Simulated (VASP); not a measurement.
**HgF3: single point with PBEsol**

HgF3:

```
Hg F
1.0
     0.00000    2.86317    2.86317
     2.86317    0.00000    2.86317
     2.86317    2.86317    0.00000
Hg F
1 3
Direct
  0.00000 0.00000 0.00000
  0.25000 0.25000 0.25000
  0.75000 0.75000 0.75000
  0.50000 0.50000 0.50000
```

```
Program             : VASP 6.6.1
Task                : single point
Functional          : PBEsol
Potentials or basis : VASP PAW PBE potentials, release 64 (Hg, F)
Cutoff              : 600 eV
k mesh              : 7 × 7 × 7
Occupations         : fermi-dirac, width 0.1 eV
Spin                : no spin polarisation
```

The pressure is -4.7 GPa and the band gap on the k mesh is zero (an odd number of electrons rules out a gap without spin polarisation).

Levels at points of the mesh, in eV from the Fermi level:
```
           k point  band 13  band 14  band 15  band 16  band 17  band 18  band 19  band 20  band 21  band 22
(0.00, 0.00, 0.00)    -0.69    -0.69    -0.56    -0.56    -0.56     1.15    12.48    12.48    12.48    18.19
```

Run time: 24 s on 1 thread of Intel Xeon 8481C (shared host), peak memory 0.18 GiB.

Caveat: the cell stands under tension; the PAW data sets were made with another functional, which shifts forces and pressure a little; spin-orbit coupling is left out, which moves the levels of the heavy elements; an odd number of electrons without spin polarisation forces a metal; a magnetic or distorted state may lie lower.
